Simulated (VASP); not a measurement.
The system is SiS2.

```
Si S
1.0
    -2.71000    2.71000    4.35900
     2.71000   -2.71000    4.35900
     2.71000    2.71000   -4.35900
Si S
2 4
Cartesian
  0.0000 0.0000 0.0000
  0.0000 2.7100 2.1795
  1.2314 1.3550 1.0897
  -1.3550 1.4786 3.2692
  1.4786 1.3550 5.4487
  4.0650 1.2314 -1.0897
```

Base run:

| Property | Result |
| --- | --- |
| Program | VASP 6.6.1 |
| Functional | r2SCAN |
| Potentials or basis | VASP PAW PBE potentials, release 64 (Si, S) |
| Cutoff | 550 eV |
| k mesh | 9 × 9 × 9 |
| Occupations | fermi-dirac, width 0.01 eV |
| Spin | no spin polarisation |

Its results: band gap on the k mesh 3.33 eV (least direct gap 3.46 eV); pressure 1.2 GPa; largest force 0.034 eV/Å.

The run is repeated on the same cell with these changes: functional from r2SCAN to PBE; cutoff from 550 eV to 400 eV; further incar settings from ALGO = Normal; EDIFF = 1e-06; NBANDS = 25 to ALGO = Normal; EDIFF = 1e-08; NBANDS = 25. What comes out?

Band gap on the k mesh 2.98 eV (least direct gap 3.11 eV); pressure 3.2 GPa; largest force 0.197 eV/Å.

Caveats: the PAW data sets were made with another functional, which shifts forces and pressure a little (at least some runs); the cell stands under pressure (at least some runs).

A k mesh can miss the band edges.

Time and hardware: of two timed runs behind this (inputs of 6 atoms), the shorter needed 4 min of wall time and the longer 29 min, on one MPI rank of virtual AMD Turin. For example: r2SCAN single point, 29 min. Launch command: `mpirun -np 1 vasp_std > vasp.out`. The hosts were shared with other jobs, which can slow a run.
